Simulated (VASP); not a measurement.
# Nb2P5 (Pnma) in VASP: a series of runs, part 2 of 3

VASP 6.6.1. The steps go on from the part before.

### Step 3. Single point, PBEsol (15.04 Å³/atom)

This run uses another cell than the first one, of 15.04 Å³/atom.

Input file INCAR:

```
  PREC = Accurate
  ENCUT = 520
  EDIFF = 1E-6
  ISMEAR = 0
  SIGMA = 0.1
  LREAL = Auto
  LASPH = T
  NELM = 60
  ALGO = Normal
  ISIF = 2
  LWAVE = F
  LCHARG = F
  GGA = PS
  NBANDS = 122
  LUSENCCL = F
```

Input file KPOINTS:

```
regular mesh
0
Gamma
  2 10 6
```

Input file POSCAR:

```
Nb2P5
1.0
   16.5663777370      0.0000000000      0.0000000000
    0.0000000000      3.2602019219      0.0000000000
    0.0000000000      0.0000000000      7.7968708239
Nb P
8 20
Direct
    0.7737235068      0.2500000000      0.3274628733
    0.2262764932      0.7500000000      0.6725371267
    0.7262764932      0.7500000000      0.8274628733
    0.2737235068      0.2500000000      0.1725371267
    0.5953956031      0.2500000000      0.3355364716
    0.4046043969      0.7500000000      0.6644635284
    0.9046043969      0.7500000000      0.8355364716
    0.0953956031      0.2500000000      0.1644635284
    0.6850868629      0.7500000000      0.1489598530
    0.3149131371      0.2500000000      0.8510401470
    0.8149131371      0.2500000000      0.6489598530
    0.1850868629      0.7500000000      0.3510401470
    0.8157847948      0.2500000000      0.0088600555
    0.1842152052      0.7500000000      0.9911399445
    0.6842152052      0.7500000000      0.5088600555
    0.3157847948      0.2500000000      0.4911399445
    0.0407309935      0.2500000000      0.4595701762
    0.9592690065      0.7500000000      0.5404298238
    0.4592690065      0.7500000000      0.9595701762
    0.5407309935      0.2500000000      0.0404298238
    0.3841687066      0.7500000000      0.1848561239
    0.6158312934      0.2500000000      0.8151438761
    0.1158312934      0.2500000000      0.6848561239
    0.8841687066      0.7500000000      0.3151438761
    0.9787694963      0.7500000000      0.1192243968
    0.0212305037      0.2500000000      0.8807756032
    0.5212305037      0.2500000000      0.6192243968
    0.4787694963      0.7500000000      0.3807756032
```

Potentials or basis: VASP PAW PBE potentials, release 64 (Nb_sv, P).

The run is started by

```
> cat potpaw_PBE.64/Nb_sv/POTCAR potpaw_PBE.64/P/POTCAR > POTCAR
> mpirun -np 1 vasp_std > vasp.out
```

Run time: 16 min. Hardware: 1 × NVIDIA H100 80GB with 1 thread of AMD EPYC 7R13 (Zen 3), shared host; peak memory 2.4 GiB.

The run converged. Its results:

```yaml
Free_energy: -221.5990 eV
Pressure: 4.8 GPa
Largest_force: 0.013 eV/Å
Band_gap_on_the_k_mesh: zero (bands 102 and 103 overlap by 0.60 eV)
```

Forces on the atoms (eV/Å):
```
Nb  -0.008  0.000 -0.003
Nb   0.008  0.000  0.003
Nb   0.008  0.000 -0.003
Nb  -0.008  0.000  0.003
Nb   0.005  0.000  0.000
Nb  -0.005  0.000  0.000
Nb  -0.005  0.000  0.000
Nb   0.005  0.000  0.000
P   -0.002  0.000  0.012
P    0.002  0.000 -0.012
P    0.002  0.000  0.012
P   -0.002  0.000 -0.012
P   -0.001  0.000 -0.009
P    0.001  0.000  0.009
P    0.001  0.000 -0.009
P   -0.001  0.000  0.009
P   -0.001  0.000  0.013
P    0.001  0.000 -0.013
P    0.001  0.000  0.013
P   -0.001  0.000 -0.013
P    0.007  0.000 -0.012
P   -0.007  0.000  0.012
P   -0.007  0.000 -0.012
P    0.007  0.000  0.012
P   -0.008  0.000  0.009
P    0.008  0.000 -0.009
P    0.008  0.000  0.009
P   -0.008  0.000 -0.009
```

Levels at points of the mesh, in eV from the Fermi level:
```csv
k point,band 98,band 99,band 100,band 101,band 102,band 103,band 104,band 105,band 106,band 107
"(0.00, 0.00, 0.00)",-0.97,-0.74,-0.53,-0.35,-0.03,0.10,0.26,0.40,0.45,0.51
"(0.50, 0.00, 0.00)",-0.78,-0.74,-0.74,-0.33,-0.33,0.27,0.27,0.43,0.43,0.74
"(0.00, 0.50, 0.00)",-1.99,-1.85,-1.85,-0.11,-0.11,0.53,0.53,0.78,0.78,1.18
"(0.50, 0.50, 0.00)",-1.91,-1.91,-1.91,0.24,0.24,0.24,0.24,0.98,0.98,0.98
"(0.00, 0.00, 0.50)",-1.19,-0.91,-0.91,-0.28,-0.28,0.06,0.06,0.46,0.46,0.53
"(0.50, 0.00, 0.50)",-1.19,-0.81,-0.81,-0.46,-0.46,0.31,0.31,0.38,0.38,0.56
"(0.00, 0.50, 0.50)",-1.91,-1.80,-1.80,-0.43,-0.43,0.31,0.31,0.37,0.37,0.98
"(0.50, 0.50, 0.50)",-1.87,-1.87,-1.87,0.08,0.08,0.08,0.08,0.37,0.37,0.37
```

Caveat: the cell stands under pressure; the PAW data sets were made with another functional, which shifts forces and pressure a little.

### Step 4. Single point, PBEsol

This run uses another cell than the first one, of 15.50 Å³/atom.

Input file INCAR:

```
SYSTEM = Nb2P5
ALGO     = Normal         ! electronic algorithm
EDIFF    = 1E-7           ! SCF threshold, eV
ENCUT    = 520            ! plane-wave cutoff, eV
GGA      = PS             ! functional
ISIF     = 2              ! what is computed and relaxed
ISMEAR   = 0              ! smearing method
LASPH    = .True.         ! aspherical terms in the spheres
LCHARG   = .False.        ! write CHGCAR
LREAL    = Auto         
LUSENCCL = .False.      
LWAVE    = .False.        ! write WAVECAR
NBANDS   = 122            ! bands
NELM     = 60             ! most SCF steps
PREC     = Accurate       ! precision mode
SIGMA    = 0.1            ! smearing width, eV
```

Input file KPOINTS:

```
k-points
0
Gamma
  2 10 6
  0 0 0
```

Input file POSCAR:

```
Nb2P5
1.0
   16.6964839254      0.0000000000      0.0000000000
    0.0000000000      3.3059282475      0.0000000000
    0.0000000000      0.0000000000      7.8650631954
Nb P
8 20
Direct
    0.7738389416      0.2500000000      0.3272076521
    0.2261610584      0.7500000000      0.6727923479
    0.7261610584      0.7500000000      0.8272076521
    0.2738389416      0.2500000000      0.1727923479
    0.5954093235      0.2500000000      0.3355278595
    0.4045906765      0.7500000000      0.6644721405
    0.9045906765      0.7500000000      0.8355278595
    0.0954093235      0.2500000000      0.1644721405
    0.6855091782      0.7500000000      0.1505172624
    0.3144908218      0.2500000000      0.8494827376
    0.8144908218      0.2500000000      0.6505172624
    0.1855091782      0.7500000000      0.3494827376
    0.8155323535      0.2500000000      0.0068991021
    0.1844676465      0.7500000000      0.9931008979
    0.6844676465      0.7500000000      0.5068991021
    0.3155323535      0.2500000000      0.4931008979
    0.0406917131      0.2500000000      0.4602474145
    0.9593082869      0.7500000000      0.5397525855
    0.4593082869      0.7500000000      0.9602474145
    0.5406917131      0.2500000000      0.0397525855
    0.3840791363      0.7500000000      0.1846562863
    0.6159208637      0.2500000000      0.8153437137
    0.1159208637      0.2500000000      0.6846562863
    0.8840791363      0.7500000000      0.3153437137
    0.9786889288      0.7500000000      0.1190973565
    0.0213110712      0.2500000000      0.8809026435
    0.5213110712      0.2500000000      0.6190973565
    0.4786889288      0.7500000000      0.3809026435
```

Potentials or basis: VASP PAW PBE potentials, release 64 (Nb_sv, P).

The run is started by

```
> cat potpaw_PBE.64/Nb_sv/POTCAR potpaw_PBE.64/P/POTCAR > POTCAR
> mpirun -np 1 vasp_std > vasp.out
```

OUTCAR:

```text
SYSTEM = Nb2P5
   EDIFF = 1E-7
   ENCUT = 520
   GGA = PS
   ISIF = 2
   ISMEAR = 0
   LASPH = .True.
   LREAL = Auto
   NELM = 60
   PREC = Accurate

 ion  position               nearest neighbor table
   1  0.774  0.250  0.327-  24 2.48  24 2.48  13 2.61   9 2.62   9 2.62  11 2.63  15 2.64  15 2.64
                             5 2.98
   2  0.226  0.750  0.673-  23 2.48  23 2.48  14 2.61  10 2.62  10 2.62  12 2.63  16 2.64  16 2.64
                             6 2.98
   3  0.726  0.750  0.827-  22 2.48  22 2.48  15 2.61  11 2.62  11 2.62   9 2.63  13 2.64  13 2.64
                             7 2.98
   4  0.274  0.250  0.173-  21 2.48  21 2.48  16 2.61  12 2.62  12 2.62  10 2.63  14 2.64  14 2.64
                             8 2.98
   5  0.595  0.250  0.336-  20 2.50  27 2.55  28 2.58  28 2.58  15 2.60  15 2.60   9 2.67   9 2.67
                             1 2.98
   6  0.405  0.750  0.664-  19 2.50  28 2.55  27 2.58  27 2.58  16 2.60  16 2.60  10 2.67  10 2.67
                             2 2.98
   7  0.905  0.750  0.836-  18 2.50  25 2.55  26 2.58  26 2.58  13 2.60  13 2.60  11 2.67  11 2.67
                             3 2.98
   8  0.095  0.250  0.164-  17 2.50  26 2.55  25 2.58  25 2.58  14 2.60  14 2.60  12 2.67  12 2.67
                             4 2.98
   9  0.686  0.750  0.151-   1 2.62   1 2.62   3 2.63   5 2.67   5 2.67  15 2.80  13 2.95  13 2.95
[... 15 lines left out ...]
  17  0.041  0.250  0.460-  23 2.17  18 2.23  18 2.23   8 2.50
  18  0.959  0.750  0.540-  24 2.17  17 2.23  17 2.23   7 2.50
  19  0.459  0.750  0.960-  21 2.17  20 2.23  20 2.23   6 2.50
  20  0.541  0.250  0.040-  22 2.17  19 2.23  19 2.23   5 2.50
  21  0.384  0.750  0.185-  19 2.17  28 2.21   4 2.48   4 2.48
  22  0.616  0.250  0.815-  20 2.17  27 2.21   3 2.48   3 2.48
  23  0.116  0.250  0.685-  17 2.17  26 2.21   2 2.48   2 2.48
  24  0.884  0.750  0.315-  18 2.17  25 2.21   1 2.48   1 2.48
  25  0.979  0.750  0.119-  24 2.21   7 2.55   8 2.58   8 2.58  26 2.60  26 2.60
  26  0.021  0.250  0.881-  23 2.21   8 2.55   7 2.58   7 2.58  25 2.60  25 2.60
  27  0.521  0.250  0.619-  22 2.21   5 2.55   6 2.58   6 2.58  28 2.60  28 2.60
  28  0.479  0.750  0.381-  21 2.21   6 2.55   5 2.58   5 2.58  27 2.60  27 2.60

  LATTYP: Found a simple orthorhombic cell.
 ALAT       =     3.3059282475
 B/A-ratio  =     2.3790786147
 C/A-ratio  =     5.0504677281

  Lattice vectors:

 A1 = (   0.0000000000,   3.3059282475,   0.0000000000)
 A2 = (   0.0000000000,   0.0000000000,   7.8650631954)
 A3 = (  16.6964839254,   0.0000000000,   0.0000000000)

Analysis of symmetry for initial positions (statically):
[... 214 lines left out ...]
 maximum number of plane-waves:     11760
 NGX is ok and might be reduce to   126

 number of electron     204.0000008 magnetization

 Free energy of the ion-electron system (eV)
  ---------------------------------------------------
  ext. energy  EPLUGINS =         0.00000000
  ---------------------------------------------------
  free energy    TOTEN  =      -221.79098039 eV

  energy without entropy =     -221.73850091  energy(sigma->0) =     -221.76474065

 E-fermi :  10.4140     XC(G=0): -11.7550

 val. band max:       10.3958107226   @ k =   0.5000   0.4000   0.1667
 cond. band min:      10.4246703916   @ k =   0.0000   0.3000   0.5000
 fundamental gap:      0.0288596690
 Fermi energy:        10.4139545703

 k-point     1 :       0.0000    0.0000    0.0000
  band No.  band energies     occupation
      1     -44.6937      2.00000
      2     -44.6935      2.00000
      3     -44.6932      2.00000
      4     -44.6930      2.00000
      5     -44.6156      2.00000
      6     -44.6156      2.00000
[... 2797 lines left out ...]
    113      12.3482      0.00000
    114      12.3482      0.00000

 [... further k-points ...]

 [bands above 114 left out]

------------------------ aborting loop because EDIFF is reached ----------------------------------------

  FORCE on cell =-STRESS in cart. coord.  units (eV):
  Direction    XX          YY          ZZ          XY          YZ          ZX
  --------------------------------------------------------------------------------------
  -------------------------------------------------------------------------------------
  Total       -0.4456728     -0.3117818     -0.3959869      0.0000000     -0.0000000      0.0000000
  in kB       -1.6447732     -1.1506432     -1.4614055      0.0000000     -0.0000000      0.0000000
  external PRESSURE =      -1.4189406 kB  Pullay stress =       0.0000000 kB

 VOLUME and BASIS-vectors are now :
 -----------------------------------------------------------------------------
  energy-cutoff  :      520.00
  volume of cell :      434.13
      direct lattice vectors                 reciprocal lattice vectors
    16.696483925  0.000000000  0.000000000     0.059892850  0.000000000  0.000000000
     0.000000000  3.305928247  0.000000000     0.000000000  0.302486904  0.000000000
     0.000000000  0.000000000  7.865063195     0.000000000  0.000000000  0.127144560

 POSITION                                       TOTAL-FORCE (eV/Angst)
 -----------------------------------------------------------------------------------
     12.92039      0.82648      2.57351        -0.012716     -0.000000     -0.005258
      3.77609      2.47945      5.29155         0.012716     -0.000000      0.005258
     12.12434      2.47945      6.50604         0.012716      0.000000     -0.005258
      4.57215      0.82648      1.35902        -0.012716     -0.000000      0.005258
      9.94124      0.82648      2.63895         0.009814      0.000000      0.001449
      6.75524      2.47945      5.22612        -0.009814      0.000000     -0.001449
[... 20 lines left out ...]
      8.70406      0.82648      4.86924         0.007321      0.000000      0.012358
      7.99242      2.47945      2.99582        -0.007321      0.000000     -0.012358
 -----------------------------------------------------------------------------------
    total drift:                                0.000000     -0.000000      0.000000

  FREE ENERGIE OF THE ION-ELECTRON SYSTEM (eV)
  ---------------------------------------------------
  free  energy   TOTEN  =      -221.7909803865 eV

  energy  without entropy=     -221.7385009095  energy(sigma->0) =     -221.76474065
```

OSZICAR:

```text
N       E                     dE             d eps       ncg     rms          rms(c)
DAV:   1     0.187485646073E+04    0.18749E+04   -0.10146E+05 11712   0.161E+03
DAV:   2    -0.271145904154E+02   -0.19020E+04   -0.18473E+04 14816   0.560E+02
DAV:   3    -0.214048995758E+03   -0.18693E+03   -0.18215E+03 17440   0.134E+02
[... 11 lines left out ...]
DAV:  15    -0.221790980234E+03   -0.38620E-05   -0.12613E-05 18968   0.150E-02    0.766E-03
DAV:  16    -0.221790980169E+03    0.65404E-07   -0.15587E-06 17904   0.475E-03    0.398E-03
DAV:  17    -0.221790980532E+03   -0.36315E-06   -0.35673E-07 10648   0.217E-03    0.100E-03
DAV:  18    -0.221790980371E+03    0.16130E-06   -0.63609E-08  8464   0.142E-03    0.471E-04
DAV:  19    -0.221790980387E+03   -0.15843E-07   -0.25369E-08  8384   0.931E-04
   1 F= -.22179098E+03 E0= -.22176474E+03  d E =-.524795E-01
```

Wall time 19 min (1 × NVIDIA H100 80GB with 1 thread of AMD EPYC 7R13 (Zen 3), shared host); peak memory 2.5 GiB.

What came out:

* Free energy: -221.7910 eV
* Pressure: -0.1 GPa
* Largest force: 0.020 eV/Å
* Band gap on the k mesh: zero (bands 102 and 103 overlap by 0.62 eV)

Forces in eV/Å, atoms in the order of the input:
```
Nb  -0.013  0.000 -0.005
Nb   0.013  0.000  0.005
Nb   0.013  0.000 -0.005
Nb  -0.013  0.000  0.005
Nb   0.010  0.000  0.001
Nb  -0.010  0.000 -0.001
Nb  -0.010  0.000  0.001
Nb   0.010  0.000 -0.001
P    0.007  0.000  0.008
P   -0.007  0.000 -0.008
P   -0.007  0.000  0.008
P    0.007  0.000 -0.008
P   -0.001  0.000 -0.007
P    0.001  0.000  0.007
P    0.001  0.000 -0.007
P   -0.001  0.000  0.007
P   -0.013  0.000  0.015
P    0.013  0.000 -0.015
P    0.013  0.000  0.015
P   -0.013  0.000 -0.015
P    0.009  0.000 -0.007
P   -0.009  0.000  0.007
P   -0.009  0.000 -0.007
P    0.009  0.000  0.007
P   -0.007  0.000  0.012
P    0.007  0.000 -0.012
P    0.007  0.000  0.012
P   -0.007  0.000 -0.012
```

Levels at points of the mesh, in eV from the Fermi level:
| k point | band 98 | band 99 | band 100 | band 101 | band 102 | band 103 | band 104 | band 105 | band 106 | band 107 |
| --- | --- | --- | --- | --- | --- | --- | --- | --- | --- | --- |
| (0.00, 0.00, 0.00) | -0.97 | -0.79 | -0.55 | -0.42 | -0.07 | 0.08 | 0.19 | 0.34 | 0.44 | 0.44 |
| (0.50, 0.00, 0.00) | -0.82 | -0.75 | -0.75 | -0.38 | -0.38 | 0.24 | 0.24 | 0.36 | 0.36 | 0.67 |
| (0.00, 0.50, 0.00) | -1.89 | -1.78 | -1.78 | -0.08 | -0.08 | 0.53 | 0.53 | 0.80 | 0.80 | 1.14 |
| (0.50, 0.50, 0.00) | -1.84 | -1.84 | -1.84 | 0.26 | 0.26 | 0.26 | 0.26 | 0.96 | 0.96 | 0.96 |
| (0.00, 0.00, 0.50) | -1.18 | -0.95 | -0.95 | -0.34 | -0.34 | 0.04 | 0.04 | 0.43 | 0.43 | 0.47 |
| (0.50, 0.00, 0.50) | -1.17 | -0.85 | -0.85 | -0.51 | -0.51 | 0.27 | 0.27 | 0.32 | 0.32 | 0.50 |
| (0.00, 0.50, 0.50) | -1.87 | -1.76 | -1.76 | -0.41 | -0.41 | 0.32 | 0.32 | 0.38 | 0.38 | 0.95 |
| (0.50, 0.50, 0.50) | -1.83 | -1.83 | -1.83 | 0.09 | 0.09 | 0.09 | 0.09 | 0.38 | 0.38 | 0.38 |

Caveat: the PAW data sets were made with another functional, which shifts forces and pressure a little.

### Step 5. Single point, PBEsol

This run uses another cell than the first one, of 15.50 Å³/atom.

Input file INCAR:

```
PREC = Accurate
ENCUT = 520
EDIFF = 1E-6
ISMEAR = 0
SIGMA = 0.1
LREAL = Auto
LASPH = True
NELM = 100
ALGO = Normal
ISIF = 2
LWAVE = False
LCHARG = False
GGA = PS
NBANDS = 122
LUSENCCL = False
```

Input file KPOINTS:

```
Automatic mesh
0
Gamma
  2 10 6
```

POSCAR is that of step 4.

The run is started by

```
> cat potpaw_PBE.64/Nb_sv/POTCAR potpaw_PBE.64/P/POTCAR > POTCAR
> mpirun -np 1 vasp_std > vasp.out
```

Run time: 15 min. Hardware: 1 × NVIDIA H100 80GB with 1 thread of AMD EPYC 7R13 (Zen 3), shared host; peak memory 2.4 GiB.

The run converged. Its results:

- Free energy: -221.7910 eV
- Pressure: -0.1 GPa
- Largest force: 0.020 eV/Å
- Band gap on the k mesh: zero (bands 102 and 103 overlap by 0.62 eV)

Forces in eV/Å, atoms in the order of the input:
```
Nb  -0.012  0.000 -0.005
Nb   0.012  0.000  0.005
Nb   0.012  0.000 -0.005
Nb  -0.012  0.000  0.005
Nb   0.010  0.000  0.001
Nb  -0.010  0.000 -0.001
Nb  -0.010  0.000  0.001
Nb   0.010  0.000 -0.001
P    0.007  0.000  0.008
P   -0.007  0.000 -0.008
P   -0.007  0.000  0.008
P    0.007  0.000 -0.008
P   -0.002  0.000 -0.007
P    0.002  0.000  0.007
P    0.002  0.000 -0.007
P   -0.002  0.000  0.007
P   -0.013  0.000  0.015
P    0.013  0.000 -0.015
P    0.013  0.000  0.015
P   -0.013  0.000 -0.015
P    0.009  0.000 -0.007
P   -0.009  0.000  0.007
P   -0.009  0.000 -0.007
P    0.009  0.000  0.007
P   -0.007  0.000  0.012
P    0.007  0.000 -0.012
P    0.007  0.000  0.012
P   -0.007  0.000 -0.012
```

Levels at points of the mesh, in eV from the Fermi level:
```
           k point  band 100  band 101  band 102  band 103  band 104  band 105
(0.00, 0.00, 0.00)     -0.55     -0.42     -0.07      0.08      0.19      0.34
(0.50, 0.00, 0.00)     -0.75     -0.38     -0.38      0.24      0.24      0.36
(0.00, 0.50, 0.00)     -1.78     -0.08     -0.08      0.53      0.53      0.80
(0.50, 0.50, 0.00)     -1.84      0.26      0.26      0.26      0.26      0.96
(0.00, 0.00, 0.50)     -0.95     -0.34     -0.34      0.04      0.04      0.43
(0.50, 0.00, 0.50)     -0.85     -0.51     -0.51      0.27      0.27      0.32
(0.00, 0.50, 0.50)     -1.76     -0.41     -0.41      0.32      0.32      0.38
(0.50, 0.50, 0.50)     -1.83      0.09      0.09      0.09      0.09      0.38
```

Caveat: the PAW data sets were made with another functional, which shifts forces and pressure a little.

[end of part 2 of 3]

The gap in the log of VASP goes by the Fermi energy; the results here count the filled bands.